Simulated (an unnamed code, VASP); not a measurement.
**WC: VASP beside the unnamed code**

```
W C
1.0
     2.88514    0.00000    0.00000
    -1.44257    2.49860    0.00000
     0.00000    0.00000    2.80965
W C
1 1
Direct
  0.00000 0.00000 0.00000
  0.66667 0.33333 0.50000
```

Alike in both runs: functional LDA; k mesh 11 × 11 × 9; occupations fermi-dirac, width 0.05 eV; no spin polarisation.

The unnamed code relaxed the structure, and its values are those at the end. VASP's run is a single point on that final structure, the one shown.

|  | VASP | unnamed code |
| --- | --- | --- |
| version | VASP 6.6.1 | unnamed code |
| potentials or method | VASP PAW LDA potentials, release 64 (W_sv, C_h), cutoff 1300 eV | plane waves, PAW |
| valence electrons in the cell | 18 | 18 |

```tsv
	VASP	unnamed code	unnamed code less VASP
pressure (GPa)	2.7	0.0	-2.66
```

LDA's correlation is that of Perdew and Zunger in VASP and of Perdew and Wang (1992) in the unnamed code.

Spin-orbit coupling is off throughout.
